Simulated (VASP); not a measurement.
# CaRu2O4: relaxation of cell and atoms with PBE

The system is CaRu2O4.

```xyz
7
Lattice="5.2000 0.0000 0.0000 0.0000 3.0000 0.0000 0.0000 0.0000 5.3000" Properties=species:S:1:pos:R:3 pbc="T T T"
Ca    0.0000    0.0000    2.6500
Ru    0.0000    0.0000    0.0000
Ru    2.6000    1.5000    0.0000
O     0.8668    1.5000    4.2400
O     4.3332    1.5000    1.0600
O     3.4668    0.0000    4.2400
O     1.7332    0.0000    1.0600
```

* Program: VASP 6.6.1
* Task: relaxation of cell and atoms
* Functional: PBE
* Potentials or basis: VASP PAW PBE potentials, release 64 (Ca_sv, Ru_pv, O)
* Cutoff: 600 eV
* k mesh: 3 × 4 × 2
* Occupations: gaussian, width 0.15 eV
* Spin: collinear spin, ferromagnetic start
* Starting moments: [0.0, 1.0, 1.0, 0.0, 0.0, 0.0, 0.0] μB
* Dipole correction: no
* Further INCAR settings: ALGO = Normal; EDIFF = 1e-06; IBRION = 2; EDIFFG = -0.08; NSW = 36; ISIF = 3

```json
{
  "Relaxed volume": "12.14 Å³/atom",
  "Relaxed cell": "a = 4.592 Å, b = 3.222 Å, c = 5.745 Å, α = 90.00°, β = 90.52°, γ = 90.00°",
  "Space group after relaxing (to 0.1 Å)": "P2/m (No. 10)",
  "Energy gained by relaxing": "148.2 meV/atom",
  "Ionic steps": "23",
  "Pressure after relaxing": "0.1 GPa",
  "Largest force after relaxing": "0.045 eV/Å",
  "Band gap on the k mesh": "zero (filled and empty bands overlap)",
  "Net moment": "0.00 μB per cell",
  "Valence electrons inside the program's atomic spheres": "Ca 8.19; Ru 12.52, 12.43; O 4.99, 4.97 (each value once)"
}
```

Forces on the atoms (eV/Å):
```
Ca   0.000  0.000  0.000
Ru   0.000  0.000  0.000
Ru   0.000  0.000  0.000
O   -0.038  0.000  0.009
O    0.038  0.000 -0.009
O   -0.017  0.000  0.042
O    0.017  0.000 -0.042
```

Stress tensor (GPa, compression positive):
```
0.20 0.00 0.14
0.00 0.04 0.00
0.14 0.00 0.02
```

The path:
```csv
step,energy change (eV),largest force (eV/Å),pressure (GPa),volume (Å³)
1,0.0000,1.4924,17.92,82.68
2,0.1699,1.5025,-16.71,99.47
3,-0.4569,0.3026,-1.78,89.81
4,-0.4573,0.3015,-1.39,89.63
5,-0.6017,0.3741,-1.51,89.60
6,-0.7179,0.4761,-1.62,89.41
7,-0.7797,1.2172,-2.88,88.55
8,-0.7751,0.7538,-3.06,89.20
9,-0.8127,0.9787,-3.10,88.91
10,-0.8905,0.7211,-2.02,87.72
11,-0.9035,0.5673,-1.22,87.00
12,-0.9383,0.4587,-0.44,86.58
13,-0.9677,0.3136,1.20,85.78
14,-0.9681,0.3039,1.43,85.68
15,-0.9854,0.1853,-0.32,86.22
16,-0.9880,0.2138,-1.29,86.53
17,-1.0011,0.2404,-0.55,86.05
18,-1.0109,0.3339,1.00,85.12
19,-1.0193,0.2725,0.83,85.05
20,-1.0331,0.1106,0.35,84.83
21,-1.0340,0.1547,0.20,84.76
22,-1.0353,0.1228,0.17,84.82
23,-1.0372,0.0453,0.09,84.98
```

Final structure:
```cif
data_structure
_symmetry_space_group_name_H-M 'P 1'
_symmetry_Int_Tables_number 1
_cell_length_a 4.5921
_cell_length_b 3.2217
_cell_length_c 5.7446
_cell_angle_alpha 90.000
_cell_angle_beta 90.516
_cell_angle_gamma 90.000
_cell_volume 84.98
loop_
_atom_site_label
_atom_site_type_symbol
_atom_site_fract_x
_atom_site_fract_y
_atom_site_fract_z
_atom_site_occupancy
Ca1 Ca 0.00000 0.00000 0.50000 1
Ru1 Ru 0.00000 0.00000 0.00000 1
Ru2 Ru 0.50000 0.50000 0.00000 1
O1 O 0.13071 0.50000 0.78805 1
O2 O 0.86929 0.50000 0.21195 1
O3 O 0.63292 0.00000 0.79171 1
O4 O 0.36708 0.00000 0.20829 1
```

Levels at points of the mesh, in eV from the Fermi level:
Spin up:
```
           k point  band 29  band 30  band 31  band 32  band 33  band 34
(0.00, 0.00, 0.00)    -1.48    -0.72     0.35     0.45     1.71     1.71
(0.00, 0.50, 0.00)    -0.93    -0.83    -0.77    -0.44     1.31     1.85
(0.00, 0.00, 0.50)    -1.28    -0.55     0.35     0.49     1.92     2.06
(0.00, 0.50, 0.50)    -0.91    -0.78    -0.75    -0.67     1.51     1.59
```
Spin down:
```
           k point  band 29  band 30  band 31  band 32  band 33  band 34
(0.00, 0.00, 0.00)    -1.48    -0.72     0.35     0.45     1.71     1.71
(0.00, 0.50, 0.00)    -0.93    -0.83    -0.77    -0.44     1.31     1.85
(0.00, 0.00, 0.50)    -1.28    -0.55     0.35     0.49     1.92     2.06
(0.00, 0.50, 0.50)    -0.91    -0.78    -0.75    -0.67     1.51     1.59
```

Run time: 15 min on 1 thread of Intel(R) Xeon(R) 6975P-C (Granite Rapids), on a shared host, peak memory 0.28 GiB.

Caveat: the k points lie up to 0.55 Å⁻¹ apart in the final cell, too coarse for converged energies and pressures of a metal; the relaxation stopped at a loose force limit of 0.08 eV/Å, so its end isn't a converged minimum.
